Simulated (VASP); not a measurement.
Write the native input for VASP 6.6.1 that does the following.

```yaml
Task: single point
Functional: LDA
Potentials_or_basis: VASP PAW LDA potentials, release 64 (Pd, Au)
Cutoff: 500 eV
k_mesh: 5 × 5 × 5
Occupations: methfessel-paxton, width 0.1 eV
Spin: no spin polarisation
Dipole_correction: no
Further_INCAR_settings: ALGO = Normal; EDIFF = 1e-06; NBANDS = 30
```

The structure of PdAu3 lies in POSCAR:

```
PdAu3
1.0
    4.9332417564      0.0000000000      0.0000000000
    0.0000000000      4.9332417564      0.0000000000
    0.0000000000      0.0000000000      4.9332417564
Pd Au
1 3
Direct
    0.0000000000      0.0000000000      0.0000000000
    0.5000000000      0.0000000000      0.0000000000
    0.0000000000      0.0000000000      0.5000000000
    0.0000000000      0.5000000000      0.0000000000
```

One way to write it, as run:

INCAR

```
ALGO = Normal ; EDIFF = 1E-6
ENCUT = 500 ; GGA_COMPAT = False
ISIF = 2 ; ISMEAR = 1
LASPH = True ; LCHARG = False
LREAL = False ; LWAVE = False
NBANDS = 30 ; NELM = 120
PREC = Accurate ; SIGMA = 0.1
```

KPOINTS

```
k-points
0
Gamma
  5 5 5
```

Potentials or basis: VASP PAW LDA potentials, release 64 (Pd, Au).

Command:

```sh
$ cat potpaw_LDA.64/Pd/POTCAR potpaw_LDA.64/Au/POTCAR > POTCAR
$ mpirun -np 1 vasp_std > vasp.out
```

Results of the run:

```
Pressure               : 0.2 GPa
Band gap on the k mesh : zero (an odd number of electrons rules out a gap without spin polarisation)
```

Caveat: spin-orbit coupling is left out, which moves the levels of the heavy elements.

It took 12 s on 1 thread of Intel Xeon 8481C, with other jobs on the host, peak memory 0.18 GiB.
